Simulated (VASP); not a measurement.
# Mg (I4/mmm) in VASP: further runs

The runs below take Mg through single point, with LDA.

Everything below comes from runs of VASP 6.6.1. Logs are shortened: lines on timing, memory, paths and dates and some standing lists are left out, and cuts for length are marked.

## (1) The cell of the first run

It takes space group I4/mmm (No. 139, tetragonal). The conventional cell has a = 3.546 Å, b = 3.546 Å, c = 3.723 Å, α = 90.00°, β = 90.00°, γ = 90.00°. Mg (site symmetry 4/mmm) has 14 Mg at 3.12 to 3.72 Å within 4.1 Å.

## (2) Single point, LDA (strain +0.000 along x and y, +0.050 along z)

The input, INCAR:

```
SYSTEM = Mg
ALGO = Fast ; EDIFF = 1E-6
ENCUT = 520 ; GGA = CA
ISIF = 2 ; ISMEAR = 0
LASPH = .TRUE. ; LCHARG = .FALSE.
LREAL = .FALSE. ; LWAVE = .FALSE.
NBANDS = 7 ; NELM = 100
PREC = Accurate ; SIGMA = 0.15
```

The input, KPOINTS:

```
k-points
0
G
  18 18 18
  0 0 0
```

The input, POSCAR:

```
Mg
1.0
   -1.7727644967      1.7727644967      1.8614027215
    1.7727644967     -1.7727644967      1.8614027215
    1.7727644967      1.7727644967     -1.8614027215
Mg
1
Direct
    0.0000000000      0.0000000000      0.0000000000
```

Potentials or basis: VASP PAW LDA potentials, release 64 (Mg).

On the command line:

```bash
$ cat potpaw_LDA.64/Mg/POTCAR > POTCAR
$ mpirun -np 1 vasp_std > vasp.out
```

OUTCAR:

```text
SYSTEM = Mg
   EDIFF = 1E-6
   ENCUT = 520
   GGA = CA
   ISIF = 2
   ISMEAR = 0
   LASPH = .TRUE.
   LREAL = .FALSE.
   NELM = 100
   PREC = Accurate

 ion  position               nearest neighbor table
   1  0.000  0.000  0.000-

  LATTYP: Found a body centered tetragonal cell.
 ALAT       =     3.5455289934
 C/A-ratio  =     1.0500000000

  Lattice vectors:

 A1 = (  -1.7727644967,   1.7727644967,   1.8614027215)
 A2 = (   1.7727644967,  -1.7727644967,   1.8614027215)
 A3 = (   1.7727644967,   1.7727644967,  -1.8614027215)

Analysis of symmetry for initial positions (statically):
=====================================================================
 Subroutine PRICEL returns:
 Original cell was already a primitive cell.

 Routine SETGRP: Setting up the symmetry group for a
 body centered tetragonal supercell.

 Subroutine GETGRP returns: Found 16 space group operations
 (whereof 16 operations were pure point group operations)
 out of a pool of 16 trial point group operations.

The static configuration has the point symmetry D_4h.

Analysis of symmetry for dynamics (positions and initial velocities):
=====================================================================
 Subroutine PRICEL returns:
 Original cell was already a primitive cell.

 Routine SETGRP: Setting up the symmetry group for a
 body centered tetragonal supercell.

 Subroutine GETGRP returns: Found 16 space group operations
 (whereof 16 operations were pure point group operations)
 out of a pool of 16 trial point group operations.

The dynamic configuration has the point symmetry D_4h.

 Subroutine INISYM returns: Found 16 space group operations
 (whereof 16 operations are pure point group operations),
 and found     1 'primitive' translations

----------------------------------------------------------------------------------------

                                     Primitive cell

  volume of cell :      23.3993

  direct lattice vectors                    reciprocal lattice vectors
    -1.772764497  1.772764497  1.861402721     0.000000000  0.282045360  0.268614628
     1.772764497 -1.772764497  1.861402721     0.282045360  0.000000000  0.268614628
     1.772764497  1.772764497 -1.861402721     0.282045360  0.282045360  0.000000000

  length of vectors
     3.122532308  3.122532308  3.122532308     0.389491211  0.389491211  0.398872373

  position of ions in fractional coordinates (direct lattice)
     0.000000000  0.000000000  0.000000000

  ion indices of the primitive-cell ions
   primitive index   ion index
                 1           1

----------------------------------------------------------------------------------------

 KPOINTS: k-points

Automatic generation of k-mesh.
 Grid dimensions read from file:
 generate k-points for:   18   18   18

 Generating k-lattice:

  Cartesian coordinates                     Fractional coordinates (reciprocal lattice)
     0.000000000  0.015669187  0.014923035     0.055555556  0.000000000  0.000000000
     0.015669187  0.000000000  0.014923035     0.000000000  0.055555556  0.000000000
     0.015669187  0.015669187  0.000000000     0.000000000  0.000000000  0.055555556

  Length of vectors
     0.021638401  0.021638401  0.022159576

  Shift w.r.t. Gamma in fractional coordinates (k-lattice)
     0.000000000  0.000000000  0.000000000

 Subroutine IBZKPT returns following result:
 ===========================================

 Found    480 irreducible k-points:

 Following reciprocal coordinates:
            Coordinates               Weight
  0.000000  0.000000  0.000000      1.000000
  0.055556 -0.000000  0.000000      8.000000
  0.111111 -0.000000  0.000000      8.000000
  0.166667 -0.000000  0.000000      8.000000
  0.222222 -0.000000  0.000000      8.000000
  0.277778 -0.000000  0.000000      8.000000
[... 16 lines left out ...]
 -0.277778  0.055556 -0.000000     16.000000
 -0.222222  0.055556 -0.000000     16.000000
 [... further k-points ...]
   k-points           NKPTS =    480   k-points in BZ     NKDIM =    480   number of bands    NBANDS=      7
   number of dos      NEDOS =    301   number of ions     NIONS =      1
   total plane-waves  NPLWV =  13824
   dimension x,y,z NGX =    24 NGY =   24 NGZ =   24
   dimension x,y,z NGXF=    48 NGYF=   48 NGZF=   48
   ions per type =               1
   NGX,Y,Z   is equivalent  to a cutoff of  12.78, 12.78, 12.78 a.u.
   NGXF,Y,Z  is equivalent  to a cutoff of  25.56, 25.56, 25.56 a.u.
 SYSTEM =  Mg
   PREC   = accura    normal or accurate (medium, high low for compatibility)
   ISTART =      0    job   : 0-new  1-cont  2-samecut
   ICHARG =      2    charge: 1-file 2-atom 10-const
   ISPIN  =      1    spin polarized calculation?
   LNONCOLLINEAR =      F non collinear calculations
   LSORBIT =      F    spin-orbit coupling
   LASPH  =      T    aspherical Exc in radial PAW
   ENCUT  =  520.0 eV  38.22 Ry    6.18 a.u.   5.81  5.81  5.81*2*pi/ulx,y,z
   NELM   =    100;   NELMIN=  2; NELMDL= -5     # of ELM steps
   EDIFF  = 0.1E-05   stopping-criterion for ELM
   LREAL  =      F    real-space projection
   EDIFFG = 0.1E-04   stopping-criterion for IOM
   NSW    =      0    number of steps for IOM
   IBRION =     -1    ionic relax: 0-MD 1-quasi-New 2-CG
   NFREE  =      0    steps in history (QN), initial steepest desc. (CG)
   ISIF   =      2    stress and relaxation
   ISYM   =      2    0-nonsym 1-usesym 2-fastsym
   POTIM  = 0.5000    time-step for ionic-motion
   TEBEG  =    0.0;   TEEND  =   0.0 temperature during run
   PSTRESS=    0.0 pullay stress
   NELECT =       2.0000    total number of electrons
   NUPDOWN=      -1.0000    fix difference up-down
   EMIN   =  10.00;   EMAX   =-10.00  energy-range for DOS
   EFERMI =   0.00;   METHOD = LEGACY
   ISMEAR =     0;   SIGMA  =   0.15  broadening in eV -4-tet -1-fermi 0-gaus
   EFERMI_NEDOS =   21; number of points for ismear=-14 and -15
   IALGO  =     68    algorithm
   IMIX   =      4    mixing-type and parameters
     AMIX     =   0.40;   BMIX     =  1.00
     AMIX_MAG =   1.60;   BMIX_MAG =  1.00
  volume/ion in A,a.u.               =      23.40       157.91
  Fermi-wavevector in a.u.,A,eV,Ry     =   0.721136  1.362750  7.075540  0.520038
  Thomas-Fermi vector in A             =   1.810767
   LORBIT       =      0    0 simple, 1 ext, 2 COOP (PROOUT), +10 PAW based schemes
   GGA     = CA    functional components
   LHFCALC =     F    Hartree Fock is set to
   AEXX    =    0.0000 exact exchange contribution
   IVDW    =     0    specifies the selected vdW correction
   LEPSILON=     F    determine dielectric tensor
   LRPA    =     F    only Hartree local field effects (RPA)
 non-spin polarized calculation
 RMM-DIIS sequential band-by-band and
 Gauss-broadening in eV      SIGMA  =   0.15
  energy-cutoff  :      520.00
  volume of cell :       23.40
 maximum number of plane-waves:       647
   NGX = 11   NGY = 11   NGZ = 11

 number of electron       2.0000000 magnetization

 Free energy of the ion-electron system (eV)
  ---------------------------------------------------
  ext. energy  EPLUGINS =         0.00000000
  ---------------------------------------------------
  free energy    TOTEN  =        -1.76419561 eV

  energy without entropy =       -1.75938031  energy(sigma->0) =       -1.76178796

 E-fermi :   2.3970     XC(G=0):  -8.6219

 val. band max:        2.3959259133   @ k =   0.4444   0.3889   0.0556
 cond. band min:       2.4026500914   @ k =   0.4444  -0.0000   0.0000
 fundamental gap:      0.0067241780
 Fermi energy:         2.3969717945

 k-point     1 :       0.0000    0.0000    0.0000
  band No.  band energies     occupation
      1      -4.4633      2.00000
      2      14.9109      0.00000
      3      14.9109      0.00000
      4      15.8287      0.00000
      5      16.6794      0.00000
      6      16.7422      0.00000
      7      16.9718      0.00000

 k-point     2 :       0.0556   -0.0000    0.0000
  band No.  band energies     occupation
      1      -4.3928      2.00000
      2      14.0225      0.00000
      3      14.5657      0.00000
      4      15.4269      0.00000
      5      16.0578      0.00000
      6      16.6474      0.00000
      7      17.2360      0.00000

 k-point     3 :       0.1111   -0.0000    0.0000
  band No.  band energies     occupation
      1      -4.1814      2.00000
      2      12.2727      0.00000
      3      13.9135      0.00000
      4      14.6781      0.00000
      5      15.4187      0.00000
      6      16.2490      0.00000
      7      17.3404      0.00000

 k-point     4 :       0.1667   -0.0000    0.0000
  band No.  band energies     occupation
      1      -3.8301      2.00000
      2      10.4164      0.00000
      3      13.2564      0.00000
      4      13.9152      0.00000
      5      14.7723      0.00000
      6      15.7149      0.00000
      7      17.5520      0.00000

 k-point     5 :       0.2222   -0.0000    0.0000
  band No.  band energies     occupation
      1      -3.3404      2.00000
      2       8.6107      0.00000
      3      12.6682      0.00000
      4      13.2373      0.00000
      5      14.1733      0.00000
      6      15.1942      0.00000
      7      17.8644      0.00000
[... 161 lines left out ...]
 k-point    22 :      -0.3333    0.0556   -0.0000
  band No.  band energies     occupation
      1      -2.2790      2.00000
      2       6.0826      0.00000
      3      11.1971      0.00000
      4      12.0813      0.00000
      5      14.0974      0.00000
      6      15.0045      0.00000
      7      17.6930      0.00000

 k-point    23 :      -0.2778    0.0556   -0.0000
  band No.  band energies     occupation
      1      -2.9751      2.00000
      2       7.7427      0.00000
      3      11.7445      0.00000
      4      12.4823      0.00000
      5      14.6175      0.00000
      6      15.2737      0.00000
      7      17.3041      0.00000

 k-point    24 :      -0.2222    0.0556   -0.0000
  band No.  band energies     occupation
      1      -3.5363      2.00000
      2       9.4991      0.00000
      3      12.4109      0.00000
      4      12.9837      0.00000
      5      15.2420      0.00000
      6      15.5010      0.00000
      7      17.1452      0.00000

 [... further k-points ...]

------------------------ aborting loop because EDIFF is reached ----------------------------------------

  FORCE on cell =-STRESS in cart. coord.  units (eV):
  Direction    XX          YY          ZZ          XY          YZ          ZX
  --------------------------------------------------------------------------------------
  -------------------------------------------------------------------------------------
  Total       -0.4479196     -0.4479196     -0.4059280      0.0000000      0.0000000      0.0000000
  in kB      -30.6696053    -30.6696053    -27.7943915      0.0000000      0.0000000      0.0000000
  external PRESSURE =     -29.7112007 kB  Pullay stress =       0.0000000 kB

 VOLUME and BASIS-vectors are now :
 -----------------------------------------------------------------------------
  energy-cutoff  :      520.00
  volume of cell :       23.40
      direct lattice vectors                 reciprocal lattice vectors
    -1.772764497  1.772764497  1.861402721     0.000000000  0.282045360  0.268614628
     1.772764497 -1.772764497  1.861402721     0.282045360  0.000000000  0.268614628
     1.772764497  1.772764497 -1.861402721     0.282045360  0.282045360  0.000000000

 POSITION                                       TOTAL-FORCE (eV/Angst)
 -----------------------------------------------------------------------------------
      0.00000      0.00000      0.00000         0.000000      0.000000      0.000000
 -----------------------------------------------------------------------------------
    total drift:                                0.000000      0.000000     -0.000000

  FREE ENERGIE OF THE ION-ELECTRON SYSTEM (eV)
  ---------------------------------------------------
  free  energy   TOTEN  =        -1.7641956102 eV

  energy  without entropy=       -1.7593803077  energy(sigma->0) =       -1.76178796
```

Run time: 30 s. Hardware: 1 thread of Intel Xeon 8481C, shared host; peak memory 0.19 GiB.

Results:

```
Free energy            : -1.7642 eV
Pressure               : -3.0 GPa
Band gap on the k mesh : zero (bands 1 and 2 overlap by 4.11 eV)
```

Stress tensor (GPa, compression positive):
```
-3.07  0.00  0.00
 0.00 -3.07  0.00
 0.00  0.00 -2.78
```

Caveat: the cell differs from its parent crystal (strain +0.000 along x and y, +0.050 along z).

(Part 1 of 2 ends here.)

The gap in the log of VASP goes by the Fermi energy; the results here count the filled bands.